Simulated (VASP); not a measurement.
Set up this calculation in VASP 6.6.1, as the native input.

```yaml
Task: single point
Functional: PBEsol
Potentials_or_basis: VASP PAW PBE potentials, release 64 (In_d, Sb, N)
Cutoff: 600 eV
k_mesh: 6 × 6 × 6
Occupations: fermi-dirac, width 0.03 eV
Spin: no spin polarisation
Dipole_correction: no
Further_INCAR_settings: ALGO = Normal; EDIFF = 1e-06; NBANDS = 28
```

The structure of InSb2N3 lies in POSCAR:

```
InSb2N3
1.0
   -1.7174750682      2.4418267995      5.1035561958
    1.7174750682     -2.4418267995      5.1035561958
    1.7174750682      2.4418267995     -5.1035561958
In Sb N
1 2 3
Direct
    0.0000000000      0.0000000000      0.0000000000
    0.6633317979      0.6633317979      0.0000000000
    0.3366682021      0.3366682021      0.0000000000
    0.5000000000      0.0000000000      0.5000000000
    0.1559926655      0.6559926655      0.5000000000
    0.8440073345      0.3440073345      0.5000000000
```

One way to write it, as run:

INCAR

```
SYSTEM = InSb2N3
PREC = Accurate
ENCUT = 600
EDIFF = 1E-6
ISMEAR = -1
SIGMA = 0.03
LREAL = .FALSE.
LASPH = .TRUE.
NELM = 120
ALGO = Normal
ISIF = 2
LWAVE = .FALSE.
LCHARG = .TRUE.
GGA = PS
LELF = .TRUE.
LVHAR = .TRUE.
NBANDS = 28
GGA_COMPAT = .FALSE.
```

KPOINTS

```
regular mesh
0
G
  6 6 6
  0 0 0
```

Potentials or basis: VASP PAW PBE potentials, release 64 (In_d, Sb, N).

The run is started by

```sh
$ cat potpaw_PBE.64/In_d/POTCAR potpaw_PBE.64/Sb/POTCAR potpaw_PBE.64/N/POTCAR > POTCAR
$ mpirun -np 1 vasp_std > vasp.out
```

Results of the run:

The pressure is -0.4 GPa, the largest force is 0.039 eV/Å and the band gap on the k mesh is zero (bands 19 and 20 overlap by 0.76 eV).

Caveat: semilocal functionals underestimate gaps, and a narrow one can read as zero; the PAW data sets were made with another functional, which shifts forces and pressure a little; spin-orbit coupling is left out, which moves the levels of the heavy elements.

Wall time 2.3 min on 1 thread of Oxide Virtual Turin-like Processor (shared host), peak memory 0.37 GiB.
